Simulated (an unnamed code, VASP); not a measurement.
**One calculation of MgRe3, two programs**

```
Mg Re
1.0
     0.00000    3.08338    3.11453
     3.08338    0.00000    3.11453
     3.08338    3.08338    0.00000
Mg Re
1 3
Direct
  0.00000 0.00000 0.00000
  0.25000 0.25000 0.25000
  0.50000 0.50000 0.50000
  0.75000 0.75000 0.75000
```

Alike in both runs: task single point; functional PBE; k mesh 10 × 10 × 10; occupations fermi-dirac, width 0.1 eV; no spin polarisation.

|  | VASP | unnamed code |
| --- | --- | --- |
| version | VASP 6.6.1 | unnamed code |
| potentials or method | VASP PAW PBE potentials, release 64 (Mg, Re), cutoff 520 eV | plane waves, PAW |
| valence electrons in the cell | 23 | 55 |

The unnamed code gave:

```
pressure (GPa)                                                : 5.1
traceless stress, the component that is largest in VASP (GPa) : -0.91
```

Task: Which values does VASP return?

Result: Pressure (GPa): 4.5; traceless stress, the component that is largest in VASP (GPa): -0.91.

VASP's potentials hold 23 valence electrons a cell and the unnamed code's 55, so a difference there can come from the potentials and not from the codes.

Neither program's run includes spin-orbit coupling.
